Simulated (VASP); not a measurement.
Set up this calculation in VASP 6.6.1, as the native input.

```yaml
Task: single point
Functional: PBE
Dispersion: D3(BJ)
Potentials_or_basis: VASP PAW PBE potentials, release 64 (S, Ta_pv)
Cutoff: 400 eV
k_mesh: 12 × 12 × 1
Occupations: gaussian, width 0.04 eV
Spin: no spin polarisation
Dipole_correction: yes
Further_INCAR_settings: ALGO = Normal; EDIFF = 1e-06; NBANDS = 18; NELMDL = -8
```

The structure of TaS2 lies in POSCAR:

```
TaS2
1.0
    3.2586927258      0.0000000000      0.0000000000
   -1.6293463629      2.8221106837      0.0000000000
    0.0000000000      0.0000000000     21.3200000000
S Ta
2 1
Direct
    0.6666666667      0.3333333333      0.3512009880
    0.6666666667      0.3333333333      0.4997017818
    0.3333333333      0.6666666667      0.4255488935
```

These files were run (other wordings do the same):

INCAR

```
  PREC = Accurate
  ENCUT = 400
  EDIFF = 1E-6
  ISMEAR = 0
  SIGMA = 0.04
  LREAL = F
  LASPH = T
  NELM = 120
  ALGO = Normal
  ISIF = 2
  LWAVE = F
  LCHARG = F
  LDIPOL = T
  IDIPOL = 3
  DIPOL = 0.5 0.5 0.425
  GGA = PE
  IVDW = 12
  NBANDS = 18
  GGA_COMPAT = F
  NELMDL = -8
```

KPOINTS

```
Automatic mesh
0
Gamma
  12 12 1
```

Potentials or basis: VASP PAW PBE potentials, release 64 (S, Ta_pv).

Command:

```console
$ cat potpaw_PBE.64/S/POTCAR potpaw_PBE.64/Ta_pv/POTCAR > POTCAR
$ mpirun -np 1 vasp_std > vasp.out
```

Results of the run:

The largest force is 0.054 eV/Å and the band gap on the k mesh is zero (an odd number of electrons rules out a gap without spin polarisation). The dispersion energy per atom is -0.298 eV.

Caveat: spin-orbit coupling is left out, which moves the levels of the heavy elements; an odd number of electrons without spin polarisation forces a metal; a magnetic or distorted state may lie lower.

Wall time 76 s on 1 thread of Intel(R) Xeon(R) Processor (Emerald Rapids), with other jobs on the host, peak memory 0.27 GiB.
